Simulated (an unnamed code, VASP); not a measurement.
K2F: VASP beside the unnamed code

```xyz
6
Lattice="0.0000 4.3653 4.3653 4.3653 0.0000 4.3653 4.3653 4.3653 0.0000" Properties=species:S:1:pos:R:3 pbc="T T T"
K     5.4567    5.4567    5.4567
K     5.4567    3.2740    3.2740
K     3.2740    5.4567    3.2740
K     3.2740    3.2740    5.4567
F     0.0000    0.0000    0.0000
F     2.1827    2.1827    2.1827
```

Change from the starting cell: species swapped into the TmCo2 type (Fd-3m, No. 227).

Alike in both runs: task single point; functional PBE; k mesh 4 × 4 × 4; occupations gaussian, width 0.1 eV; no spin polarisation.

|  | VASP | unnamed code |
| --- | --- | --- |
| version | VASP 6.6.1 | unnamed code |
| potentials or method | VASP PAW PBE potentials, release 64 (K_sv, F) | scalar-relativistic, plane waves, PAW |
| plane-wave cutoff (eV) | 520 | 420 |
| valence electrons in the cell | 50 | 50 |

```csv
,VASP,unnamed code,unnamed code less VASP
gap on the k mesh at the Fermi level (eV),none,none,-
pressure (GPa),5.3,5.3,+0.02
```

A gap of «none» marks a metal or a gap that the smearing closes. The functional is the same, so the differences come from potentials, cutoffs and numerics.

Cost of the runs:

|  | VASP | unnamed code |
| --- | --- | --- |
| wall time | not given | 3.4 s |
| run on | 1 core | 1 thread |
| processor | Intel Xeon 6975P-C (Granite Rapids) | Arm Neoverse V1 |
| launch command | `mpirun -np 1 vasp_std > vasp.out` | `dft run input.yaml --threads 1 --pin off --max-ram 2048MiB --backend cpu --events-out ev --progress --plain --runs-dir out` |

Each run was timed once on a host shared with other jobs, which can slow it. A time includes anything else that the run computed. The unnamed code was a development build. These times show the scale of the cost.
